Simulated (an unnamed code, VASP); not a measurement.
**One calculation of C, two programs**

```
C
1.0
     0.00000    1.96883    1.88937
     1.43910    0.00000    1.88937
     1.43910    1.96883    0.00000
C
2
Direct
  0.50000 0.50000 0.50000
  0.75000 0.75000 0.75000
```

Change from the starting cell: strain +e along x and -e along y -0.1500, strain +e along z and -e/2 along x and y +0.0700.

Alike in both runs: task single point; functional LDA; k mesh 12 × 12 × 12; occupations gaussian, width 0.05 eV; no spin polarisation.

|  | VASP | unnamed code |
| --- | --- | --- |
| version | VASP 6.6.1 | unnamed code |
| potentials or method | VASP PAW LDA potentials, release 64 (C), cutoff 520 eV | scalar-relativistic, plane waves, PAW |
| valence electrons in the cell | 8 | 8 |

|  | VASP | unnamed code | unnamed code less VASP |
| --- | --- | --- | --- |
| gap on the k mesh at the Fermi level (eV) | none | none | - |
| pressure (GPa) | 15.1 | 13.4 | -1.71 |
| traceless stress, the component that is largest in VASP (GPa) | 125.98 | 126.51 | +0.534 |

LDA's correlation is that of Perdew and Zunger in VASP and of Perdew and Wang (1992) in the unnamed code. A gap of «none» marks a metal or a gap that the smearing closes.

Time and hardware:

|  | VASP | unnamed code |
| --- | --- | --- |
| wall time | not given | 2.1 s |
| run on | 1 core | 1 thread |
| processor | Intel Xeon 8259CL | Arm Neoverse V2 |
| launch command | `mpirun -np 1 vasp_std > vasp.out` | `dft run input.yaml --threads 1 --pin off --max-ram 2048MiB --backend cpu --events-out ev --progress --plain --runs-dir out` |

Each run was timed once on a host shared with other jobs, which can slow it. A run may also have computed things that aren't shown. The unnamed code was a development build.
